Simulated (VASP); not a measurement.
Here is a VASP 6.6.1 calculation.

INCAR

```
ALGO = Normal
DIPOL = 0.5 0.5 0.499
EDIFF = 1E-6
ENCUT = 400
GGA = PS
GGA_COMPAT = False
IDIPOL = 3
ISIF = 2
ISMEAR = 0
IVDW = 12
LASPH = True
LCHARG = False
LDIPOL = True
LREAL = False
LWAVE = False
NBANDS = 35
NELM = 120
NELMDL = -8
PREC = Accurate
SIGMA = 0.04
```

Contents of KPOINTS:

```
k-points
0
Gamma
  12 12 1
```

Contents of POSCAR:

```
MoWSe2S2
1.0
    3.1784751323      0.0000000000      0.0000000000
   -1.5892375662      2.7526402098      0.0000000000
    0.0000000000      0.0000000000     24.6000000000
S Mo Se W
2 1 2 1
Direct
    0.6666666667      0.3333333333      0.2988560633
    0.6666666667      0.3333333333      0.5698477709
    0.3333333333      0.6666666667      0.3610346513
    0.6666666667      0.3333333333      0.4301883262
    0.6666666667      0.3333333333      0.7020246225
    0.3333333333      0.6666666667      0.6323575089
```

Potentials or basis: VASP PAW PBE potentials, release 64 (S, Mo_sv, Se, W_sv).

Command:

```bash
$ cat potpaw_PBE.64/S/POTCAR potpaw_PBE.64/Mo_sv/POTCAR potpaw_PBE.64/Se/POTCAR potpaw_PBE.64/W_sv/POTCAR > POTCAR
$ mpirun -np 1 vasp_std > vasp.out
```

Question: Predict the dispersion energy per atom.

Answer: -0.330 eV.

Question: Estimate the largest force.

Answer: 0.064 eV/Å.

Question: Predict the band gap on the k mesh.

Answer: 1.30 eV (least direct gap 1.54 eV).

Forces on the atoms (eV/Å):
```
S    0.000  0.000 -0.007
S    0.000  0.000 -0.023
Mo   0.000  0.000 -0.046
Se   0.000  0.000  0.051
Se   0.000  0.000  0.064
W    0.000  0.000 -0.039
```

Caveat: the PAW data sets were made with another functional, which shifts forces and pressure a little; spin-orbit coupling is left out, which moves the levels of the heavy elements.

The PBEsol+D3(BJ) single point behind this (6 atoms in its input) took 3.4 min (wall time) on one MPI rank of Intel Xeon 8481C. The host was shared with other jobs.
